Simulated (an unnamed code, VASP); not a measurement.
One calculation of MoS, two programs

Contents of INCAR:

```
PREC = Accurate
ENCUT = 520
EDIFF = 1E-6
ISMEAR = 0
SIGMA = 0.1
LREAL = F
LASPH = T
NELM = 150
ALGO = Normal
ISIF = 2
LWAVE = F
LCHARG = F
ISPIN = 2
MAGMOM = 2 2 0 0
LORBIT = 11
LMAXMIX = 4
LDAU = T
LDAUTYPE = 2
LDAUL = 2 -1
LDAUU = 4.38 0
LDAUJ = 0 0
LDAUPRINT = 1
GGA = PE
NBANDS = 32
```

File KPOINTS:

```
regular mesh
0
Gamma
  12 12 6
```

POSCAR

```
MoS
1.0
    3.8164719870     -0.0000000001      0.0000000000
   -1.9082359934      3.3051616936      0.0000000000
    0.0000000000      0.0000000000      6.6447851839
Mo S
2 2
Direct
    0.0000000000      0.0000000000      0.0000000000
    0.0000000000      0.0000000000      0.5000000000
    0.3333333333      0.6666666667      0.2500000000
    0.6666666667      0.3333333333      0.7500000000
```

Input for the unnamed code:

```yaml
crystal:
  lattice:
    - [3.816471987, -1.0e-10, 0.0]
    - [-1.9082359934, 3.3051616936, 0.0]
    - [0.0, 0.0, 6.6447851839]
  atoms:
    - { symbol: Mo, position: [0.0, 0.0, 0.0], spin: 2.0 }
    - { symbol: Mo, position: [0.0, 0.0, 0.5], spin: 2.0 }
    - { symbol: S, position: [0.3333333333, 0.6666666667, 0.25] }
    - { symbol: S, position: [0.6666666667, 0.3333333333, 0.75] }
basis:
  ecutwfc: 420
kpoints:
  mp_grid: { grid: [12, 12, 6] }
hamiltonian:
  xc: pbe
  hubbard: { sites: [{ species: Mo, l: d, u_eff: 4.38 }] }
scf:
  occupations: { method: gaussian, width: 0.1 }
output:
  forces: true
  stress: true
  eigenvalues: true
  populations: true
magnetization:
  spin_polarized: true
```

Alike in both runs: task single point; functional PBE; k mesh 12 × 12 × 6; occupations gaussian, width 0.1 eV; collinear spin; Hubbard terms Mo d U = 4.38 eV.

|  | VASP | unnamed code |
| --- | --- | --- |
| version | VASP 6.6.1 | unnamed code |
| potentials or method | VASP PAW PBE potentials, release 64 (Mo_sv, S) | scalar-relativistic, plane waves, PAW |
| plane-wave cutoff (eV) | 520 | 420 |
| valence electrons in the cell | 40 | 40 |

The unnamed code gave:

* gap on the k mesh at the Fermi level (eV): none
* pressure (GPa): 0.0
* traceless stress, the component that is largest in VASP (GPa): 0.00
* net moment per atom (μB): 2.00
* size of the moment on the site where the two differ most (μB): 3.24

Q: Estimate VASP's values.

A: gap on the k mesh at the Fermi level (eV): none; pressure (GPa): -1.9; traceless stress, the component that is largest in VASP (GPa): -0.09; net moment per atom (μB): 1.98; size of the moment on the site where the two differ most (μB): 3.56.

Site moments also hang on the region over which each program counts them. The programs project onto different local orbitals, so the same U acts differently, and such runs can settle in different states. A gap of «none» marks a metal or a gap that the smearing closes. The unnamed code's warnings: filled band counts differ across k points.

Cost of the runs:

- unnamed code: 164 s of wall time on 1 thread of an Intel Xeon Platinum 8259CL (Skylake/Cascade Lake), started by `dft run input.yaml --threads 1 --pin off --max-ram 2560MiB --backend cpu --events-out ev --progress --plain --runs-dir out`.

Each run was timed once on a host shared with other jobs, which can slow it. A time includes anything else that the run computed. The unnamed code was a development build. These times show the scale of the cost.
